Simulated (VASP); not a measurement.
A run of VASP 6.6.1 is set up as follows.

The input INCAR:

```
ALGO = Normal
EDIFF = 1E-6
ENCUT = 600
GGA = PE
GGA_COMPAT = False
ISIF = 2
ISMEAR = -1
LASPH = True
LCHARG = False
LREAL = False
LWAVE = False
NBANDS = 21
NELM = 120
PREC = Accurate
SIGMA = 0.02
```

File KPOINTS:

```
k-points
0
Gamma
  8 8 8
```

Contents of POSCAR:

```
Zn2C
1.0
    0.0000000000      2.6037285238      2.5674227806
    2.6037285238      0.0000000000      2.5674227806
    2.6037285238      2.6037285238      0.0000000000
C Zn
1 2
Direct
    0.0000000000      0.0000000000      0.0000000000
    0.2500000000      0.2500000000      0.2500000000
    0.7500000000      0.7500000000      0.7500000000
```

Potentials or basis: VASP PAW PBE potentials, release 64 (C, Zn).

The run is started by

```console
$ cat potpaw_PBE.64/C/POTCAR potpaw_PBE.64/Zn/POTCAR > POTCAR
$ mpirun -np 1 vasp_std > vasp.out
```

Predict the band gap on the k mesh.

0.08 eV.

Predict the pressure.

2.5 GPa.

Stress tensor (GPa, compression positive):
```
1.39 0.00 0.00
0.00 1.39 0.00
0.00 0.00 4.66
```

Caveat: the cell differs from its parent crystal (epitaxial xy strain +1.0%); the structure was generated, so it needn't be the stable form of Zn2C.

Cost: the PBE single point behind this (3 atoms in its input) took 49 s of wall time on one MPI rank of Intel Xeon 8481C. The host was shared with other jobs.
